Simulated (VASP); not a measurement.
# La (I4_1/amd) in VASP: a series of runs, part 2 of 2

VASP 6.6.1. The steps go on from the part before.

**4. Single point, PBEsol**

The input, INCAR:

```
PREC = Accurate ; ENCUT = 520
EDIFF = 1E-6 ; ISMEAR = -1
SIGMA = 0.08 ; LREAL = False
LASPH = True ; NELM = 60
ALGO = Normal ; ISIF = 2
LWAVE = False ; LCHARG = False
GGA = PS ; NBANDS = 18
```

The input, KPOINTS:

```
Automatic mesh
0
Gamma
  14 14 14
```

The input, POSCAR:

```
La
1.0
   -2.7178850329      2.7178850329      1.6533632726
    2.7178850329     -2.7178850329      1.6533632726
    2.7178850329      2.7178850329     -1.6533632726
La
2
Direct
   -0.3750000000     -0.1250000000     -0.2500000000
    0.3750000000      0.1250000000      0.2500000000
```

Potentials or basis: VASP PAW PBE potentials, release 64 (La).

Launch:

```bash
$ cat potpaw_PBE.64/La/POTCAR > POTCAR
$ mpirun -np 1 vasp_std > vasp.out
```

OUTCAR:

```text
PREC = Accurate
   ENCUT = 520
   EDIFF = 1E-6
   ISMEAR = -1
   LREAL = False
   LASPH = True
   NELM = 60
   ISIF = 2
   GGA = PS

 ion  position               nearest neighbor table
   1  0.625  0.875  0.750-   2 2.84   2 2.84   2 2.84   2 2.84   2 3.68   2 3.68   2 3.68   2 3.68

   2  0.375  0.125  0.250-   1 2.84   1 2.84   1 2.84   1 2.84   1 3.68   1 3.68   1 3.68   1 3.68

  LATTYP: Found a body centered tetragonal cell.
 ALAT       =     5.4357700658
 C/A-ratio  =     0.6083271561
[... 694 lines left out ...]

------------------------ aborting loop because EDIFF is reached ----------------------------------------

  FORCE on cell =-STRESS in cart. coord.  units (eV):
  Direction    XX          YY          ZZ          XY          YZ          ZX
  --------------------------------------------------------------------------------------
  -------------------------------------------------------------------------------------
  Total        5.2113336      5.2113336      5.2379176      0.0000000     -0.0000000     -0.0000000
  in kB      170.9106074    170.9106074    171.7824533      0.0000000     -0.0000000     -0.0000000
  external PRESSURE =     171.2012227 kB  Pullay stress =       0.0000000 kB

 VOLUME and BASIS-vectors are now :
 -----------------------------------------------------------------------------
  energy-cutoff  :      520.00
  volume of cell :       48.85
      direct lattice vectors                 reciprocal lattice vectors
    -2.717885033  2.717885033  1.653363273     0.000000000  0.183966575  0.302413879
     2.717885033 -2.717885033  1.653363273     0.183966575  0.000000000  0.302413879
     2.717885033  2.717885033 -1.653363273     0.183966575  0.183966575  0.000000000

 POSITION                                       TOTAL-FORCE (eV/Angst)
 -----------------------------------------------------------------------------------
      2.71789      1.35894      1.24002        -0.000000      0.000000     -0.000000
      0.00000      1.35894      0.41334         0.000000     -0.000000      0.000000
 -----------------------------------------------------------------------------------
    total drift:                                0.000000     -0.000000      0.000000

  FREE ENERGIE OF THE ION-ELECTRON SYSTEM (eV)
  ---------------------------------------------------
  free  energy   TOTEN  =        -9.5871435487 eV

  energy  without entropy=       -9.5397326111  energy(sigma->0) =       -9.56343808
```

stdout:

```text
POSCAR found type information on POSCAR La
 POSCAR found :  1 types and       2 ions
 scaLAPACK will be used
 -----------------------------------------------------------------------------
|                                                                             |
|                                                                             |
|     You enforced a specific xc type in the INCAR file but a different       |
|     I HOPE YOU KNOW WHAT YOU ARE DOING!                                     |
|                                                                             |
 -----------------------------------------------------------------------------

 LDA part: xc-table for (Slater+PW92), standard interpolation
 POSCAR, INCAR and KPOINTS ok, starting setup
 FFT: planning ... GRIDC
 FFT: planning ... GRID_SOFT
 FFT: planning ... GRID
 WAVECAR not read
 entering main loop
```

It took 4.6 min on 1 thread of Intel Xeon Platinum 8375C at 2.90GHz (Ice Lake), shared host; peak memory 0.34 GiB.

Results:

```yaml
Free_energy: -9.5871 eV
Pressure: 17.1 GPa
Band_gap_on_the_k_mesh: zero (bands 11 and 12 overlap by 2.05 eV)
```

Stress tensor (GPa, compression positive):
```
17.09  0.00  0.00
 0.00 17.09  0.00
 0.00  0.00 17.18
```

Levels at points of the mesh, in eV from the Fermi level:
```tsv
k point	band 7	band 8	band 9	band 10	band 11	band 12	band 13	band 14	band 15	band 16
(0.00, 0.00, 0.00)	-13.92	-13.92	-4.00	-2.22	-0.72	-0.55	0.74	1.21	1.21	1.23
(0.50, 0.00, 0.00)	-15.04	-13.92	-2.42	-1.94	-0.50	1.02	1.04	1.49	2.03	2.67
(0.50, 0.50, 0.00)	-14.44	-14.44	-1.61	-1.61	0.09	0.09	1.53	1.53	2.24	2.24
(0.50, 0.50, 0.50)	-13.14	-13.14	-1.07	-1.07	0.96	0.96	1.39	1.39	2.04	2.04
```

Caveat: the cell stands under pressure; the PAW data sets were made with another functional, which shifts forces and pressure a little; spin-orbit coupling is left out, which moves the levels of the heavy elements.

**5. Summary**

| task | cell | cutoff (eV) | gap on the mesh (eV) | pressure (GPa) |
| --- | --- | --- | --- | --- |
| relaxation of cell and atoms | relaxed to 17 GPa from a = 4.265 Å, angles 97.5, 97.5, 137.5°, 2 atoms | 600 | none | 17.0 |
| single point | a = 4.183 Å, angles 99.0, 99.0, 133.5°, 2 atoms | 520 | none | 17.2 |
| single point | a = 4.184 Å, angles 99.0, 99.0, 133.4°, 2 atoms | 520 | none | 17.1 |

Alike in all rows: level PBEsol; potentials or basis VASP PAW PBE potentials, release 64 (La); no spin polarisation; k mesh 14 × 14 × 14; smearing fermi-dirac 0.08 eV.

Caveats: the PAW data sets were made with another functional, which shifts forces and pressure a little; spin-orbit coupling is left out, which moves the levels of the heavy elements; the cell stands under pressure (at least some runs); the cell is relaxed towards a set pressure, so the run minimises the enthalpy, not the energy (at least some runs).

Total energies depend on the potentials used, so only differences within one code and one set of settings carry meaning.
